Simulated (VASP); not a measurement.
# Sr3Zn (R-3m) in VASP: single point with PBEsol

Aim: the single point of Sr3Zn with PBEsol.

Program: VASP 6.6.1. These are calculated values, not measurements. Logs are shortened: lines on timing, memory, paths and dates and some standing lists are left out, and cuts for length are marked.

### 1 The cell of the first run

Symmetry: R-3m, No. 166, trigonal system. The conventional cell has a = 7.952 Å, b = 7.952 Å, c = 8.031 Å, α = 90.00°, β = 90.00°, γ = 120.00°. Sr (site symmetry 2/m) has 8 Sr at 3.53 to 3.98 Å and 4 Zn at 3.53 to 3.98 Å within 4.6 Å. Within 4.6 Å of Zn (site symmetry -3m) lie 12 Sr at 3.53 to 3.98 Å.

### 2 Single point, PBEsol (strained)

The input, INCAR:

```
PREC = Accurate
ENCUT = 520
EDIFF = 1E-6
ISMEAR = 0
SIGMA = 0.1
LREAL = F
LASPH = T
NELM = 100
ALGO = Normal
ISIF = 2
LWAVE = F
LCHARG = F
GGA = PS
NBANDS = 29
```

The input, KPOINTS:

```
Automatic mesh
0
Gamma
  9 9 9
```

The input, POSCAR:

```
Sr3Zn
1.0
    5.2944459633      0.3287965200     -0.3287965200
    0.3287965200      5.2944459633      0.3287965200
   -0.3287965200      0.3287965200      5.2944459633
Sr Zn
3 1
Direct
    0.5000000000      0.0000000000      0.5000000000
    0.5000000000      0.5000000000      0.0000000000
    0.0000000000      0.5000000000      0.5000000000
    0.0000000000      0.0000000000      0.0000000000
```

Potentials or basis: VASP PAW PBE potentials, release 64 (Sr_sv, Zn).

The run is started by

```
cat potpaw_PBE.64/Sr_sv/POTCAR potpaw_PBE.64/Zn/POTCAR > POTCAR
mpirun -np 1 vasp_std > vasp.out
```

OUTCAR:

```text
PREC = Accurate
   ENCUT = 520
   EDIFF = 1E-6
   ISMEAR = 0
   LREAL = F
   LASPH = T
   NELM = 100
   ISIF = 2
   GGA = PS

 ion  position               nearest neighbor table
   1  0.500  0.000  0.500-   4 3.53   2 3.53   2 3.53   4 3.53   3 3.53   3 3.53   3 3.98   2 3.98
                             4 3.98   4 3.98   2 3.98   3 3.98
   2  0.500  0.500  0.000-   3 3.53   1 3.53   1 3.53   3 3.53   4 3.53   4 3.53   1 3.98   1 3.98
                             3 3.98   3 3.98   4 3.98   4 3.98
   3  0.000  0.500  0.500-   2 3.53   4 3.53   4 3.53   2 3.53   1 3.53   1 3.53   2 3.98   4 3.98
                             1 3.98   2 3.98   4 3.98   1 3.98
   4  0.000  0.000  0.000-   1 3.53   3 3.53   3 3.53   1 3.53   2 3.53   2 3.53   1 3.98   3 3.98
                             1 3.98   2 3.98   3 3.98   2 3.98

  LATTYP: Found a trigonal (rhomboedric) cell.
 ALAT       =     5.3148257132
 COS(alpha) =    -0.1194264593

  Lattice vectors:

 A1 = (  -0.3287965200,  -5.2944459633,  -0.3287965200)
 A2 = (   5.2944459633,   0.3287965200,  -0.3287965200)
 A3 = (  -0.3287965200,   0.3287965200,   5.2944459633)

Analysis of symmetry for initial positions (statically):
=====================================================================
 Subroutine PRICEL returns:
 Original cell was already a primitive cell.

 Routine SETGRP: Setting up the symmetry group for a
 trigonal (rhombohedral) supercell.

 Subroutine GETGRP returns: Found 12 space group operations
 (whereof 12 operations were pure point group operations)
 out of a pool of 12 trial point group operations.

The static configuration has the point symmetry D_3d.

Analysis of symmetry for dynamics (positions and initial velocities):
=====================================================================
 Subroutine PRICEL returns:
 Original cell was already a primitive cell.

 Routine SETGRP: Setting up the symmetry group for a
 trigonal (rhombohedral) supercell.

 Subroutine GETGRP returns: Found 12 space group operations
 (whereof 12 operations were pure point group operations)
 out of a pool of 12 trial point group operations.

The dynamic configuration has the point symmetry D_3d.

 Subroutine INISYM returns: Found 12 space group operations
 (whereof 12 operations are pure point group operations),
 and found     1 'primitive' translations

----------------------------------------------------------------------------------------

                                     Primitive cell

  volume of cell :     146.6213

  direct lattice vectors                    reciprocal lattice vectors
     5.294445963  0.328796520 -0.328796520     0.190443399 -0.012610058  0.012610058
     0.328796520  5.294445963  0.328796520    -0.012610058  0.190443399 -0.012610058
    -0.328796520  0.328796520  5.294445963     0.012610058 -0.012610058  0.190443399

  length of vectors
     5.314825713  5.314825713  5.314825713     0.191276542  0.191276542  0.191276542

  position of ions in fractional coordinates (direct lattice)
     0.500000000  0.000000000  0.500000000
     0.500000000  0.500000000  0.000000000
     0.000000000  0.500000000  0.500000000
     0.000000000  0.000000000  0.000000000

  ion indices of the primitive-cell ions
   primitive index   ion index
                 1           1
                 2           2
                 3           3
                 4           4

----------------------------------------------------------------------------------------

 KPOINTS: Automatic mesh

Automatic generation of k-mesh.
 Grid dimensions read from file:
 generate k-points for:    9    9    9

 Generating k-lattice:

  Cartesian coordinates                     Fractional coordinates (reciprocal lattice)
     0.021160378 -0.001401118  0.001401118     0.111111111  0.000000000  0.000000000
    -0.001401118  0.021160378 -0.001401118     0.000000000  0.111111111  0.000000000
     0.001401118 -0.001401118  0.021160378     0.000000000  0.000000000  0.111111111

  Length of vectors
     0.021252949  0.021252949  0.021252949

  Shift w.r.t. Gamma in fractional coordinates (k-lattice)
     0.000000000  0.000000000  0.000000000

 Subroutine IBZKPT returns following result:
 ===========================================

 Found     85 irreducible k-points:

 Following reciprocal coordinates:
            Coordinates               Weight
  0.000000  0.000000  0.000000      1.000000
  0.111111  0.000000 -0.000000      6.000000
  0.222222 -0.000000  0.000000      6.000000
  0.333333  0.000000  0.000000      6.000000
  0.444444 -0.000000  0.000000      6.000000
  0.111111  0.111111  0.000000      6.000000
[... 16 lines left out ...]
 -0.333333  0.333333 -0.000000      6.000000
  0.444444  0.444444  0.000000      6.000000
 [... further k-points ...]
   k-points           NKPTS =     85   k-points in BZ     NKDIM =     85   number of bands    NBANDS=     29
   number of dos      NEDOS =    301   number of ions     NIONS =      4
   total plane-waves  NPLWV =  64000
   dimension x,y,z NGX =    40 NGY =   40 NGZ =   40
   dimension x,y,z NGXF=    80 NGYF=   80 NGZF=   80
   ions per type =               3   1
   NGX,Y,Z   is equivalent  to a cutoff of  12.51, 12.51, 12.51 a.u.
   NGXF,Y,Z  is equivalent  to a cutoff of  25.02, 25.02, 25.02 a.u.
 SYSTEM =  unknown system
   PREC   = accura    normal or accurate (medium, high low for compatibility)
   ISTART =      0    job   : 0-new  1-cont  2-samecut
   ICHARG =      2    charge: 1-file 2-atom 10-const
   ISPIN  =      1    spin polarized calculation?
   LNONCOLLINEAR =      F non collinear calculations
   LSORBIT =      F    spin-orbit coupling
   LASPH  =      T    aspherical Exc in radial PAW
   ENCUT  =  520.0 eV  38.22 Ry    6.18 a.u.   9.88  9.88  9.88*2*pi/ulx,y,z
   NELM   =    100;   NELMIN=  2; NELMDL= -5     # of ELM steps
   EDIFF  = 0.1E-05   stopping-criterion for ELM
   LREAL  =      F    real-space projection
   EDIFFG = 0.1E-04   stopping-criterion for IOM
   NSW    =      0    number of steps for IOM
   IBRION =     -1    ionic relax: 0-MD 1-quasi-New 2-CG
   NFREE  =      0    steps in history (QN), initial steepest desc. (CG)
   ISIF   =      2    stress and relaxation
   ISYM   =      2    0-nonsym 1-usesym 2-fastsym
   POTIM  = 0.5000    time-step for ionic-motion
   TEBEG  =    0.0;   TEEND  =   0.0 temperature during run
   PSTRESS=    0.0 pullay stress
   NELECT =      42.0000    total number of electrons
   NUPDOWN=      -1.0000    fix difference up-down
   EMIN   =  10.00;   EMAX   =-10.00  energy-range for DOS
   EFERMI =   0.00;   METHOD = LEGACY
   ISMEAR =     0;   SIGMA  =   0.10  broadening in eV -4-tet -1-fermi 0-gaus
   EFERMI_NEDOS =   21; number of points for ismear=-14 and -15
   IALGO  =     38    algorithm
   IMIX   =      4    mixing-type and parameters
     AMIX     =   0.40;   BMIX     =  1.00
     AMIX_MAG =   1.60;   BMIX_MAG =  1.00
  volume/ion in A,a.u.               =      36.66       247.36
  Fermi-wavevector in a.u.,A,eV,Ry     =   1.079176  2.039347 15.845629  1.164621
  Thomas-Fermi vector in A             =   2.215134
   LORBIT       =      0    0 simple, 1 ext, 2 COOP (PROOUT), +10 PAW based schemes
   GGA     = PS    functional components
   LHFCALC =     F    Hartree Fock is set to
   AEXX    =    0.0000 exact exchange contribution
   IVDW    =     0    specifies the selected vdW correction
   LEPSILON=     F    determine dielectric tensor
   LRPA    =     F    only Hartree local field effects (RPA)
 non-spin polarized calculation
 Gauss-broadening in eV      SIGMA  =   0.10
  energy-cutoff  :      520.00
  volume of cell :      146.62
 maximum number of plane-waves:      3970
   NGX = 19   NGY = 19   NGZ = 19

 number of electron      41.9999996 magnetization

 Free energy of the ion-electron system (eV)
  ---------------------------------------------------
  ext. energy  EPLUGINS =         0.00000000
  ---------------------------------------------------
  free energy    TOTEN  =        -6.37350246 eV

  energy without entropy =       -6.35036462  energy(sigma->0) =       -6.36193354

 E-fermi :   2.1223     XC(G=0):  -8.5756

 val. band max:        2.1150153844   @ k =   0.1111   0.2222   0.1111
 cond. band min:       2.1226116136   @ k =   0.2222   0.1111  -0.0000
 fundamental gap:      0.0075962292
 Fermi energy:         2.1223105256

 k-point     1 :       0.0000    0.0000    0.0000
  band No.  band energies     occupation
      1     -33.9854      2.00000
      2     -33.8866      2.00000
      3     -33.8866      2.00000
      4     -16.4037      2.00000
      5     -16.4037      2.00000
      6     -16.0850      2.00000
[... 21 lines left out ...]
     28       5.4742      0.00000
     29       5.5083      0.00000

 k-point     2 :       0.1111    0.0000   -0.0000
  band No.  band energies     occupation
      1     -33.9827      2.00000
      2     -33.8892      2.00000
      3     -33.8866      2.00000
      4     -16.3956      2.00000
      5     -16.3848      2.00000
      6     -16.0811      2.00000
[... 21 lines left out ...]
     28       5.4804      0.00000
     29       5.5572      0.00000

 k-point     3 :       0.2222   -0.0000    0.0000
  band No.  band energies     occupation
      1     -33.9753      2.00000
      2     -33.8967      2.00000
      3     -33.8865      2.00000
      4     -16.3745      2.00000
      5     -16.3300      2.00000
      6     -16.0680      2.00000
[... 21 lines left out ...]
     28       5.2961      0.00000
     29       5.6102      0.00000

 k-point     4 :       0.3333    0.0000    0.0000
  band No.  band energies     occupation
      1     -33.9645      2.00000
      2     -33.9075      2.00000
      3     -33.8865      2.00000
      4     -16.3497      2.00000
      5     -16.2441      2.00000
      6     -16.0413      2.00000
[... 21 lines left out ...]
     28       4.8464      0.00000
     29       5.4875      0.00000

 k-point     5 :       0.4444   -0.0000    0.0000
  band No.  band energies     occupation
      1     -33.9544      2.00000
      2     -33.9177      2.00000
      3     -33.8865      2.00000
      4     -16.3331      2.00000
      5     -16.1357      2.00000
      6     -16.0164      2.00000
[... 21 lines left out ...]
     28       4.6827      0.00000
     29       5.0832      0.00000
[... 510 lines left out ...]
     28       4.6714      0.00000
     29       5.1418      0.00000

 k-point    22 :      -0.4444    0.3333    0.0000
  band No.  band energies     occupation
      1     -33.9388      2.00000
      2     -33.9251      2.00000
      3     -33.8944      2.00000
      4     -16.3110      2.00000
      5     -16.1780      2.00000
      6     -16.0645      2.00000
[... 21 lines left out ...]
     28       4.9183      0.00000
     29       5.1062      0.00000

 k-point    23 :      -0.3333    0.3333   -0.0000
  band No.  band energies     occupation
      1     -33.9395      2.00000
      2     -33.9265      2.00000
      3     -33.8923      2.00000
      4     -16.2797      2.00000
      5     -16.1667      2.00000
      6     -16.1102      2.00000
[... 21 lines left out ...]
     28       5.1371      0.00000
     29       5.1745      0.00000

 k-point    24 :       0.4444    0.4444    0.0000
  band No.  band energies     occupation
      1     -33.9429      2.00000
      2     -33.9167      2.00000
      3     -33.8985      2.00000
      4     -16.3659      2.00000
      5     -16.1056      2.00000
      6     -16.1048      2.00000
[... 21 lines left out ...]
     28       4.6816      0.00000
     29       4.9695      0.00000

 [... further k-points ...]
[... 5 lines left out ...]
  --------------------------------------------------------------------------------------
  -------------------------------------------------------------------------------------
  Total        0.8029474      0.8029474      0.8029474     -1.0895935     -1.0895935      1.0895935
  in kB        8.7740626      8.7740626      8.7740626    -11.9063361    -11.9063361     11.9063361
  external PRESSURE =       8.7740626 kB  Pullay stress =       0.0000000 kB

 VOLUME and BASIS-vectors are now :
 -----------------------------------------------------------------------------
  energy-cutoff  :      520.00
  volume of cell :      146.62
      direct lattice vectors                 reciprocal lattice vectors
     5.294445963  0.328796520 -0.328796520     0.190443399 -0.012610058  0.012610058
     0.328796520  5.294445963  0.328796520    -0.012610058  0.190443399 -0.012610058
    -0.328796520  0.328796520  5.294445963     0.012610058 -0.012610058  0.190443399

 POSITION                                       TOTAL-FORCE (eV/Angst)
 -----------------------------------------------------------------------------------
      2.48282      0.32880      2.48282         0.000000      0.000000     -0.000000
      2.81162      2.81162      0.00000         0.000000     -0.000000     -0.000000
      0.00000      2.81162      2.81162        -0.000000     -0.000000      0.000000
      0.00000      0.00000      0.00000         0.000000     -0.000000      0.000000
 -----------------------------------------------------------------------------------
    total drift:                                0.000000     -0.000000     -0.000000

  FREE ENERGIE OF THE ION-ELECTRON SYSTEM (eV)
  ---------------------------------------------------
  free  energy   TOTEN  =        -6.3735024567 eV

  energy  without entropy=       -6.3503646214  energy(sigma->0) =       -6.36193354
```

It took 2.1 min on 1 thread of Intel Xeon 6975P-C (Granite Rapids), shared host; peak memory 0.47 GiB.

What came out:

| Property | Result |
| --- | --- |
| Free energy | -6.3735 eV |
| Pressure | 0.9 GPa |
| Band gap on the k mesh | zero (bands 21 and 22 overlap by 0.44 eV) |

Stress tensor (GPa, compression positive):
```
 0.88 -1.19  1.19
-1.19  0.88 -1.19
 1.19 -1.19  0.88
```

Caveat: the cell differs from its parent crystal (strained); the PAW data sets were made with another functional, which shifts forces and pressure a little.
